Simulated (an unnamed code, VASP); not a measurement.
P in VASP and in the unnamed code

```
P
1.0
     2.42173    0.00000    0.00517
     0.00000    2.49553    0.00000
    -0.01010    0.00000    4.84469
P
2
Direct
  0.00000 0.00000 0.25002
  0.00000 0.00000 0.74998
```

Change from the starting cell: strain -0.0150 x Voigt [1, -1, 0, 0, 0, 0], atoms carried along.

Alike in both runs: task single point; functional PBE; k mesh 24 × 24 × 12; occupations gaussian, width 0.15 eV; no spin polarisation.

|  | VASP | unnamed code |
| --- | --- | --- |
| version | VASP 6.6.1 | unnamed code |
| potentials or method | VASP PAW PBE potentials, release 64 (P) | scalar-relativistic, plane waves, PAW |
| plane-wave cutoff (eV) | 520 | 420 |
| valence electrons in the cell | 10 | 10 |

```tsv
	VASP	unnamed code	unnamed code less VASP
gap on the k mesh at the Fermi level (eV)	none	none	-
pressure (GPa)	-0.1	0.2	+0.27
traceless stress, the component that is largest in VASP (GPa)	-3.57	-3.61	-0.048
```

A gap of «none» marks a metal or a gap that the smearing closes. With one functional, cell and mesh, what is left measures potentials, basis and numerics. The unnamed code's warnings: near symmetry operations not taken.

Run times:

- unnamed code: 16 s of wall time on 1 thread of an Intel Xeon 6975P-C (Granite Rapids), started by `dft run input.yaml --threads 1 --pin off --max-ram 2560MiB --backend cpu --events-out ev --progress --plain --runs-dir out`.

Each run was timed once on a host shared with other jobs, which can slow it. A run may also have computed things that aren't shown. The unnamed code was a development build.
